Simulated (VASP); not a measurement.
Input of a VASP 6.6.1 run:

File POSCAR:

```
KF
1.0
    0.0000000000      2.6589605554      2.6589605554
    2.6589605554      0.0000000000      2.6589605554
    2.6589605554      2.6589605554      0.0000000000
K F
1 1
Direct
    0.0000000000      0.0000000000      0.0000000000
    0.5000000000      0.5000000000      0.5000000000
```

The input INCAR.step1:

```
SYSTEM = KF
PREC     = Accurate       ! precision mode
ENCUT    = 500            ! plane-wave cutoff, eV
EDIFF    = 1E-8           ! SCF threshold, eV
ISMEAR   = 0              ! smearing method
SIGMA    = 0.01           ! smearing width, eV
LREAL    = .FALSE.        ! projectors in reciprocal space
LASPH    = .TRUE.         ! aspherical terms in the spheres
NELM     = 80             ! most SCF steps
ALGO     = Normal         ! electronic algorithm
LWAVE    = .TRUE.         ! write WAVECAR
LCHARG   = .FALSE.        ! write CHGCAR
GGA      = PE             ! functional
```

Contents of INCAR.step2:

```
SYSTEM = KF
PREC     = Accurate       ! precision mode
ENCUT    = 500            ! plane-wave cutoff, eV
EDIFF    = 1E-8           ! SCF threshold, eV
ISMEAR   = 0              ! smearing method
SIGMA    = 0.01           ! smearing width, eV
LREAL    = .FALSE.        ! projectors in reciprocal space
LASPH    = .TRUE.         ! aspherical terms in the spheres
NELM     = 1              ! most SCF steps
ALGO     = Exact          ! electronic algorithm
LWAVE    = .TRUE.         ! write WAVECAR
LCHARG   = .FALSE.        ! write CHGCAR
GGA      = PE             ! functional
NBANDS   = 267            ! bands
LOPTICS  = .TRUE.         ! frequency-dependent dielectric function
ISTART   = 1
```

INCAR.step3

```
SYSTEM = KF
PREC     = Accurate       ! precision mode
ENCUT    = 500            ! plane-wave cutoff, eV
EDIFF    = 1E-8           ! SCF threshold, eV
ISMEAR   = 0              ! smearing method
SIGMA    = 0.01           ! smearing width, eV
LREAL    = .FALSE.        ! projectors in reciprocal space
LASPH    = .TRUE.         ! aspherical terms in the spheres
ALGO     = EVGW0          ! electronic algorithm
LWAVE    = .FALSE.        ! write WAVECAR
LCHARG   = .FALSE.        ! write CHGCAR
GGA      = PE             ! functional
NELMGW   = 1            
NBANDS   = 267            ! bands
ENCUTGW  = 200            ! cutoff of the response function
NOMEGA   = 96             ! frequency points
PRECFOCK = Fast         
ISTART   = 1            
NBANDSGW = 16           
OMEGAMAX = 20
```

KPOINTS

```
Automatic mesh
0
G
  4 4 4
  0 0 0
```

Potentials or basis: VASP PAW PBE potentials, release 64 (K_sv_GW, F_GW).

Command:

```bash
$ cat potpaw_PBE.64/K_sv_GW/POTCAR potpaw_PBE.64/F_GW/POTCAR > POTCAR
$ cp INCAR.step1 INCAR
$ mpirun -np 1 vasp_std > vasp.out
$ cp INCAR.step2 INCAR
$ mpirun -np 1 vasp_std > vasp.out
$ cp INCAR.step3 INCAR
$ mpirun -np 1 vasp_std > vasp.out
```

(1) Predict the quasiparticle gap.

(2) Predict the least direct quasiparticle gap.

(3) What does it give for the least direct gap of the starting levels on the mesh?

(4) What does it give for the band gap of the starting levels on the mesh?

## Answers

(1) 9.80 eV.

(2) 9.80 eV.

(3) 6.26 eV.

(4) 6.26 eV.

Caveat: the k points lie up to 0.51 Å⁻¹ apart; bands, screening cutoff and mesh are small and nothing is extrapolated, so the quasiparticle values aren't converged.

Cost: the VASP run behind this (2 atoms in its input) took 4.7 min of wall time on one MPI rank of Intel Xeon 8259CL. The host was shared with other jobs.
